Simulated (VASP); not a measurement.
The system is ErC3.

```
Er C
1.0
     2.75541   -3.75350    0.00000
     2.75541    3.75350    0.00000
     0.00000    0.00000    2.70668
Er C
1 3
Cartesian
  0.0000 0.0000 0.0000
  2.7554 0.0000 0.0000
  1.3777 1.8768 1.3533
  1.3777 -1.8768 1.3533
```

The cell was generated, and may not be a known phase.

- Program: VASP 6.6.1
- Task: relaxation of cell and atoms
- Functional: PBE
- Potentials or basis: VASP PAW PBE potentials, release 64 (Er_3, C), 4f in core
- Cutoff: 600 eV
- k mesh: 5 × 5 × 7
- Occupations: gaussian, width 0.2 eV
- Spin: no spin polarisation

At the start: pressure -17.5 GPa; volume 14.00 Å³/atom.

Where does the relaxation end?

Over 14 steps the energy falls by 800.6 meV/atom and the volume is 10.80 Å³/atom (-22.8 %); space group Cmmm (No. 65, to 0.1 Å) before, Pm-3m (No. 221, to 0.1 Å).

The path:
```
step  energy change (eV)  largest force (eV/Å)  pressure (GPa)  volume (Å³)
   1              0.0000                0.0000          -17.53        55.99
   2             -1.4807                0.0000            4.97        44.20
   3             -1.5137                0.0000           11.11        42.62
   4             -2.4098                0.0000            5.80        43.52
   5             -2.2520                0.0000            5.71        43.11
   6             -2.7135                0.0000            3.83        43.82
   7             -2.7719                0.0000            3.61        43.85
   8             -2.7987                0.0000            3.42        43.88
   9             -3.0325                0.0000           -8.01        46.22
  10             -3.0327                0.0000           -8.05        46.24
  11             -3.1918                0.0000            2.00        42.61
  12             -3.1955                0.0000            0.52        43.01
  13             -3.1955                0.0000            0.27        43.07
  14             -3.2025                0.0000           -0.21        43.21
```

Final structure:
```
Er C
1.0
     2.48824   -2.50245    0.00000
     2.48824    2.50245    0.00000
     0.00000    0.00000    3.46994
Er C
1 3
Direct
  0.00000 0.00000 0.00000
  0.50000 0.50000 0.00000
  0.00000 0.50000 0.50000
  0.50000 0.00000 0.50000
```

Caveat: the volume moved by over 15 % at a fixed basis, so the end points are rough; an odd number of electrons without spin polarisation forces a metal; a magnetic or distorted state may lie lower.

Cost: the PBE cell relaxation behind this (4 atoms in its input) took 3.7 min of wall time on one MPI rank of AMD EPYC 9R45 (Zen 5). The command was `mpirun -np 1 vasp_std > vasp.out`. The host was shared with other jobs.
